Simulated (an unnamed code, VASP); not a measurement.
# One calculation of Fe, two programs

Contents of INCAR:

```
SYSTEM = Fe
  PREC = Accurate
  ENCUT = 600
  EDIFF = 1E-6
  ISMEAR = 0
  SIGMA = 0.6
  LREAL = .False.
  LASPH = .True.
  NELM = 200
  ALGO = Normal
  ISIF = 2
  LWAVE = .False.
  LCHARG = .False.
  ISPIN = 2
  MAGMOM = 1.988
  LORBIT = 11
  LMAXMIX = 4
  NBANDS = 18
  GGA_COMPAT = .False.
```

File KPOINTS:

```
Automatic mesh
0
Gamma
  16 16 16
  0 0 0
```

Contents of POSCAR:

```
Fe
1.0
   -1.3745984210      1.3745984210      1.3745984210
    1.3745984210     -1.3745984210      1.3745984210
    1.3745984210      1.3745984210     -1.3745984210
Fe
1
Direct
    0.0000000000      0.0000000000      0.0000000000
```

Input for the unnamed code:

```yaml
crystal:
  lattice:
    - [-1.374598421, 1.374598421, 1.374598421]
    - [1.374598421, -1.374598421, 1.374598421]
    - [1.374598421, 1.374598421, -1.374598421]
  atoms:
    - { symbol: Fe, position: [0.0, 0.0, 0.0], spin: 1.988 }
hamiltonian:
  xc: lda
  pseudopotentials:
    kind: paw
    paw:
      Fe: "pseudopotentials/Fe.paw"
basis:
  ecutwfc: 420
  fft_grid_basis: typed
kpoints:
  mp_grid: { grid: [16, 16, 16], shift: [0, 0, 0] }
magnetization:
  spin_polarized: true
scf:
  occupations: { method: gaussian, width: 0.6 }
  lower_state_search: "off"
output:
  stress: true
```

Alike in both runs: task single point; functional LDA; k mesh 16 × 16 × 16; occupations gaussian, width 0.6 eV; collinear spin.

|  | VASP | unnamed code |
| --- | --- | --- |
| version | VASP 6.6.1 | unnamed code |
| potentials or method | VASP PAW LDA potentials, release 64 (Fe_sv), cutoff 600 eV | plane waves (420 eV) with PAW, scalar-relativistic |
| valence electrons in the cell | 16 | 16 |

|  | VASP | unnamed code | unnamed code less VASP |
| --- | --- | --- | --- |
| pressure (GPa) | -5.3 | -0.5 | +4.78 |
| net moment per atom (μB) | 1.75 | 1.83 | +0.083 |
| size of the moment on the site where the two differ most (μB) | 1.72 | 1.83 | +0.115 |

LDA's correlation is that of Perdew and Zunger in VASP and of Perdew and Wang (1992) in the unnamed code. Site moments also hang on the region over which each program counts them. One of these differences is far larger than is usual between the two programs; its cause wasn't traced.

Run times:

- unnamed code: 2.7 s of wall time on 2 threads of an Arm Neoverse V1, started by `dft run input.yaml --threads 2 --pin off --max-ram 5120MiB --backend cpu --events-out ev --progress --plain --runs-dir out`.

Each time is that of a single run on a host shared with other jobs, which can slow it. A run may also have computed things that aren't shown. The unnamed code was a development build. These times show the scale of the cost.
